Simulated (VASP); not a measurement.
# Si (P1) in VASP: single point with r2SCAN

Aim: the single point of Si with r2SCAN.

Everything below comes from runs of VASP 6.6.1. Logs are shortened: lines on timing, memory, paths and dates and some standing lists are left out, and cuts for length are marked.

## (1) The cell of the first run

The typed cell holds 54 atoms: a = 11.548 Å, b = 11.548 Å, c = 11.548 Å, α = 60.00°, β = 60.00°, γ = 60.00°.

## (2) Single point, r2SCAN

Input file POSCAR:

```
Si
1.0
    0.0000000000      8.1655530000      8.1655530000
    8.1655530000      0.0000000000      8.1655530000
    8.1655530000      8.1655530000      0.0000000000
Si
54
Direct
    0.0836610000      0.0876630000      0.0801070000
    0.0034370000     -0.0008980000     -0.0009060000
    0.0899140000      0.0838790000      0.4165180000
    0.0025270000      0.0039030000      0.3332260000
    0.0853700000      0.0799600000      0.7487290000
   -0.0015180000     -0.0046150000      0.6614410000
    0.0776980000      0.4158400000      0.0827360000
   -0.0011100000      0.3335730000     -0.0046260000
    0.0830580000      0.4174910000      0.4192680000
   -0.0029310000      0.3319480000      0.3263530000
    0.0815890000      0.4090580000      0.7450830000
    0.0038150000      0.3257070000      0.6694330000
    0.0844690000      0.7489180000      0.0849240000
    0.0018270000      0.6702880000     -0.0007980000
    0.0812820000      0.7479060000      0.4132500000
   -0.0001560000      0.6639450000      0.3370350000
    0.0768580000      0.7462110000      0.7466980000
   -0.0072490000      0.6732560000      0.6583250000
    0.4156850000      0.0815140000      0.0890690000
    0.3264560000      0.0037130000     -0.0025340000
    0.4161290000      0.0810090000      0.4188850000
    0.3293930000     -0.0002730000      0.3345580000
    0.4230410000      0.0750020000      0.7552830000
    0.3366170000     -0.0016750000      0.6677230000
    0.4150520000      0.4223710000      0.0840590000
    0.3325870000      0.3325430000     -0.0006920000
    0.4160550000      0.4136220000      0.4237960000
    0.3267140000      0.3208440000      0.3329080000
    0.4161590000      0.4179570000      0.7492920000
    0.3328200000      0.3344850000      0.6700210000
    0.4151150000      0.7487090000      0.0900550000
    0.3351690000      0.6632530000      0.0080500000
    0.4193540000      0.7479600000      0.4125990000
    0.3343670000      0.6637840000      0.3296700000
    0.4121780000      0.7482470000      0.7538360000
    0.3318320000      0.6616460000      0.6689830000
    0.7502280000      0.0862560000      0.0874960000
    0.6660820000     -0.0005020000     -0.0001580000
    0.7460700000      0.0856510000      0.4214200000
    0.6672690000     -0.0008220000      0.3324330000
    0.7472960000      0.0805490000      0.7486120000
    0.6637500000     -0.0015150000      0.6612030000
    0.7512130000      0.4168370000      0.0793410000
    0.6587060000      0.3333060000      0.0038240000
    0.7474590000      0.4149940000      0.4146980000
    0.6689300000      0.3301610000      0.3367480000
    0.7489500000      0.4198700000      0.7501130000
    0.6658650000      0.3282130000      0.6642860000
    0.7490950000      0.7522850000      0.0841820000
    0.6642530000      0.6680860000      0.0034200000
    0.7494850000      0.7484790000      0.4153030000
    0.6694750000      0.6685310000      0.3301130000
    0.7512990000      0.7483370000      0.7473980000
    0.6709610000      0.6695110000      0.6641560000
```

Input file INCAR.step1:

```
SYSTEM = Si
PREC     = Accurate       ! precision mode
ENCUT    = 550            ! plane-wave cutoff, eV
ISMEAR   = 0              ! smearing method
SIGMA    = 0.01           ! smearing width, eV
LREAL    = Auto         
LASPH    = .TRUE.         ! aspherical terms in the spheres
NELM     = 120            ! most SCF steps
NBANDS   = 141            ! bands
GGA      = PE             ! functional
ALGO     = Normal         ! electronic algorithm
EDIFF    = 1E-5           ! SCF threshold, eV
LWAVE    = .TRUE.         ! write WAVECAR
LCHARG   = .FALSE.        ! write CHGCAR
GGA_COMPAT= .FALSE.      
KPAR     = 2            
NCORE    = 2
```

Input file INCAR.step2:

```
SYSTEM = Si
PREC     = Accurate       ! precision mode
ENCUT    = 550            ! plane-wave cutoff, eV
EDIFF    = 1E-6           ! SCF threshold, eV
ISMEAR   = 0              ! smearing method
SIGMA    = 0.01           ! smearing width, eV
LREAL    = Auto         
LASPH    = .TRUE.         ! aspherical terms in the spheres
NELM     = 120            ! most SCF steps
ALGO     = Normal         ! electronic algorithm
ISIF     = 2              ! what is computed and relaxed
LWAVE    = .FALSE.        ! write WAVECAR
LCHARG   = .TRUE.         ! write CHGCAR
METAGGA  = R2SCAN         ! meta-GGA
LMIXTAU  = .TRUE.       
LVHAR    = .TRUE.       
NBANDS   = 141            ! bands
ISTART   = 1            
GGA_COMPAT= .FALSE.      
KPAR     = 2            
NCORE    = 2
```

Input file KPOINTS:

```
Automatic mesh
0
G
  2 2 2
  0 0 0
```

Potentials or basis: VASP PAW PBE potentials, release 64 (Si).

Run with:

```
$ cat potpaw_PBE.64/Si/POTCAR > POTCAR
$ cp INCAR.step1 INCAR
$ mpirun -np 4 vasp_std > vasp.out
$ cp INCAR.step2 INCAR
$ mpirun -np 4 vasp_std > vasp.out
```

OUTCAR:

```text
SYSTEM = Si
   PREC = Accurate
   ENCUT = 550
   EDIFF = 1E-6
   ISMEAR = 0
   LREAL = Auto
   LASPH = .TRUE.
   NELM = 120
   ISIF = 2
   METAGGA = R2SCAN
   ISTART = 1

 ion  position               nearest neighbor table
   1  0.084  0.088  0.080-  20 2.29   8 2.32   2 2.36   4 2.39
   2  0.003  0.999  0.999-   1 2.36  13 2.36   5 2.36  37 2.39
   3  0.090  0.084  0.417-  22 2.26   6 2.32  10 2.35   4 2.36
   4  0.003  0.004  0.333-   3 2.36   1 2.39  15 2.42  39 2.42
   5  0.085  0.080  0.749-  12 2.32   2 2.36  24 2.37   6 2.44
   6  0.998  0.995  0.661-   3 2.32  17 2.35  41 2.37   5 2.44
[... 46 lines left out ...]
  53  0.751  0.748  0.747-  18 2.28  54 2.29  42 2.36  50 2.41
  54  0.671  0.670  0.664-  53 2.29  51 2.35  47 2.35  35 2.44

  LATTYP: Found a face centered cubic cell.
 ALAT       =    16.3311060000

  Lattice vectors:

 A1 = (   0.0000000000,   8.1655530000,   8.1655530000)
 A2 = (   8.1655530000,   0.0000000000,   8.1655530000)
 A3 = (   8.1655530000,   8.1655530000,   0.0000000000)

Analysis of symmetry for initial positions (statically):
=====================================================================
 Subroutine PRICEL returns:
 Original cell was already a primitive cell.

 Routine SETGRP: Setting up the symmetry group for a
 face centered cubic supercell.

 Subroutine GETGRP returns: Found  1 space group operations
 (whereof  1 operations were pure point group operations)
 out of a pool of 48 trial point group operations.

The static configuration has the point symmetry C_1 .

Analysis of symmetry for dynamics (positions and initial velocities):
=====================================================================
 Subroutine PRICEL returns:
 Original cell was already a primitive cell.

 Routine SETGRP: Setting up the symmetry group for a
 face centered cubic supercell.

 Subroutine GETGRP returns: Found  1 space group operations
 (whereof  1 operations were pure point group operations)
 out of a pool of 48 trial point group operations.

The dynamic configuration has the point symmetry C_1 .

 Subroutine INISYM returns: Found  1 space group operations
 (whereof  1 operations are pure point group operations),
 and found     1 'primitive' translations

----------------------------------------------------------------------------------------

                                     Primitive cell

  volume of cell :    1088.8970

  direct lattice vectors                    reciprocal lattice vectors
     0.000000000  8.165553000  8.165553000    -0.061232840  0.061232840  0.061232840
[... 182 lines left out ...]
   TEBEG  =    0.0;   TEEND  =   0.0 temperature during run
   PSTRESS=    0.0 pullay stress
   NELECT =     216.0000    total number of electrons
   NUPDOWN=      -1.0000    fix difference up-down
   EMIN   =  10.00;   EMAX   =-10.00  energy-range for DOS
   EFERMI =   0.00;   METHOD = LEGACY
   ISMEAR =     0;   SIGMA  =   0.01  broadening in eV -4-tet -1-fermi 0-gaus
   EFERMI_NEDOS =   21; number of points for ismear=-14 and -15
   IALGO  =     38    algorithm
   IMIX   =      4    mixing-type and parameters
     AMIX     =   0.40;   BMIX     =  1.00
     AMIX_MAG =   1.60;   BMIX_MAG =  1.00
  volume/ion in A,a.u.               =      20.16       136.08
  Fermi-wavevector in a.u.,A,eV,Ry     =   0.954766  1.804247 12.402785  0.911579
  Thomas-Fermi vector in A             =   2.083543
   LORBIT       =      0    0 simple, 1 ext, 2 COOP (PROOUT), +10 PAW based schemes
   METAGGA = R2SCAN    functional components
   LHFCALC =     F    Hartree Fock is set to
   AEXX    =    0.0000 exact exchange contribution
   IVDW    =     0    specifies the selected vdW correction
   LEPSILON=     F    determine dielectric tensor
   LRPA    =     F    only Hartree local field effects (RPA)
 non-spin polarized calculation
 Gauss-broadening in eV      SIGMA  =   0.01
  energy-cutoff  :      550.00
  volume of cell :     1088.90
 maximum number of plane-waves:     31974
 NGX is ok and might be reduce to    90

 number of electron     215.9999999 magnetization

 Free energy of the ion-electron system (eV)
  ---------------------------------------------------
  ext. energy  EPLUGINS =         0.00000000
  ---------------------------------------------------
  free energy    TOTEN  =      -471.70147703 eV

  energy without entropy =     -471.70147703  energy(sigma->0) =     -471.70147703

 E-fermi :   5.8902     XC(G=0):  -9.8236

 val. band max:        5.8068769846   @ k =   0.0000   0.0000   0.0000
 cond. band min:       6.4990500762   @ k =   0.0000   0.0000   0.0000
 fundamental gap:      0.6921730916
 Fermi energy:         5.8901773431

 k-point     1 :       0.0000    0.0000    0.0000
  band No.  band energies     occupation
      1      -6.8261      2.00000
      2      -5.4921      2.00000
      3      -5.4794      2.00000
      4      -5.4426      2.00000
      5      -5.4096      2.00000
      6      -5.3906      2.00000
[... 973 lines left out ...]
    119       7.9922      0.00000
    120       8.0254      0.00000
 [bands above 120 left out]

------------------------ aborting loop because EDIFF is reached ----------------------------------------

  FORCE on cell =-STRESS in cart. coord.  units (eV):
  Direction    XX          YY          ZZ          XY          YZ          ZX
  --------------------------------------------------------------------------------------
  -------------------------------------------------------------------------------------
  Total        1.5902854      1.1087150      1.5237369     -0.2580582     -1.9528936     -1.7301931
  in kB        2.3399084      1.6313371      2.2419905     -0.3797007     -2.8734415     -2.5457652
  external PRESSURE =       2.0710787 kB  Pullay stress =       0.0000000 kB

 VOLUME and BASIS-vectors are now :
 -----------------------------------------------------------------------------
  energy-cutoff  :      550.00
  volume of cell :     1088.90
      direct lattice vectors                 reciprocal lattice vectors
     0.000000000  8.165553000  8.165553000    -0.061232840  0.061232840  0.061232840
     8.165553000  0.000000000  8.165553000     0.061232840 -0.061232840  0.061232840
     8.165553000  8.165553000  0.000000000     0.061232840  0.061232840 -0.061232840

 POSITION                                       TOTAL-FORCE (eV/Angst)
 -----------------------------------------------------------------------------------
      1.36993      1.33726      1.39896         0.238092     -0.065772     -0.706118
     16.31638      8.18622      8.18629         0.237508     -0.196257     -0.130485
      4.08602      4.13530      1.41912         0.131582     -0.979957     -0.682288
      2.75284      2.74161      0.05250        -0.300902     -0.134998     -0.476712
      6.76670      6.81088      1.35001        -0.446668     -0.004427     -0.485180
     13.52890     13.55419     16.28103         0.761982      0.594415      0.226070
[... 46 lines left out ...]
     12.21350     12.23769     12.24536         1.010628     -0.032487     -0.188893
     10.89013     10.90197     10.94570        -0.092003     -0.685831     -1.088669
 -----------------------------------------------------------------------------------
    total drift:                                0.007796      0.001792     -0.004308

  FREE ENERGIE OF THE ION-ELECTRON SYSTEM (eV)
  ---------------------------------------------------
  free  energy   TOTEN  =      -471.7014770307 eV

  energy  without entropy=     -471.7014770307  energy(sigma->0) =     -471.70147703
```

Wall time 22 min (4 MPI ranks of Intel Xeon 6975P-C (Granite Rapids), shared host); peak memory 1.1 GiB.

What came out:

* Free energy: -471.7015 eV
* Pressure: 0.2 GPa
* Largest force: 2.257 eV/Å
* Band gap on the k mesh: 0.69 eV

Forces in eV/Å, atoms in the order of the input:
```
Si   0.238 -0.066 -0.706
Si   0.238 -0.196 -0.130
Si   0.132 -0.980 -0.682
Si  -0.301 -0.135 -0.477
Si  -0.447 -0.004 -0.485
Si   0.762  0.594  0.226
Si  -0.273 -0.098  0.941
Si   0.014 -0.267  0.227
Si  -0.649 -0.607 -0.965
Si   1.082  0.885  0.249
Si   1.333  0.561  1.370
Si  -0.281 -1.208 -0.687
Si   0.151  0.267  0.101
Si  -0.448 -0.384 -0.638
Si   0.515  0.104  1.146
Si  -0.370 -0.765 -0.102
Si   0.175  0.732  0.532
Si  -0.920  1.162 -0.580
Si  -0.518 -0.781  0.121
Si   0.153  1.587  0.180
Si  -0.736  0.283 -0.479
Si  -0.418  1.108  0.393
Si   0.415 -1.443  0.199
Si   0.140 -0.071 -0.299
Si  -0.623 -0.062 -1.357
Si   0.451  0.100  0.111
Si  -1.087 -0.763 -0.298
Si   1.265  0.555  1.784
Si  -0.140  0.454 -0.337
Si  -0.414  0.078 -0.688
Si  -0.319 -0.821  0.712
Si   0.130 -0.925  0.467
Si   0.411  0.062 -0.348
Si   0.788  0.727 -0.632
Si  -0.240  0.451  0.287
Si   0.258 -0.706  0.504
Si  -0.968 -0.461 -0.185
Si   0.447  0.189  0.339
Si  -1.252 -0.222  0.433
Si   0.433  0.293 -0.026
Si  -0.184  0.047 -0.094
Si   0.379  1.339  0.030
Si   0.458  0.110 -0.548
Si  -0.230  0.216  0.933
Si   0.405  0.389  0.531
Si  -0.178 -1.257 -0.080
Si  -0.598  0.037 -0.497
Si   0.655  0.266  0.647
Si  -0.408  0.093  0.286
Si  -0.457 -0.045  0.215
Si   0.279  0.303  0.355
Si  -0.165 -0.011 -0.717
Si   1.011 -0.032 -0.189
Si  -0.092 -0.686 -1.089
```

Levels at points of the mesh, in eV from the valence-band top:
```
           k point  band 106  band 107  band 108  band 109  band 110  band 111
(0.00, 0.00, 0.00)     -0.17     -0.13      0.00      0.69      0.73      0.75
(0.50, 0.00, 0.00)     -0.62     -0.59     -0.43      1.04      1.07      1.10
(0.00, 0.50, 0.00)     -0.63     -0.56     -0.40      1.01      1.08      1.09
(0.00, 0.00, 0.50)     -0.58     -0.56     -0.44      1.06      1.07      1.12
(0.50, 0.50, 0.50)     -0.64     -0.58     -0.52      1.04      1.11      1.11
(0.50, 0.50, 0.00)     -0.72     -0.65     -0.63      0.77      0.77      1.71
(0.00, 0.50, 0.50)     -0.75     -0.70     -0.60      0.76      0.80      1.74
(0.50, 0.00, 0.50)     -0.72     -0.68     -0.63      0.75      0.79      1.73
```

Caveat: the PAW data sets were made with another functional, which shifts forces and pressure a little.
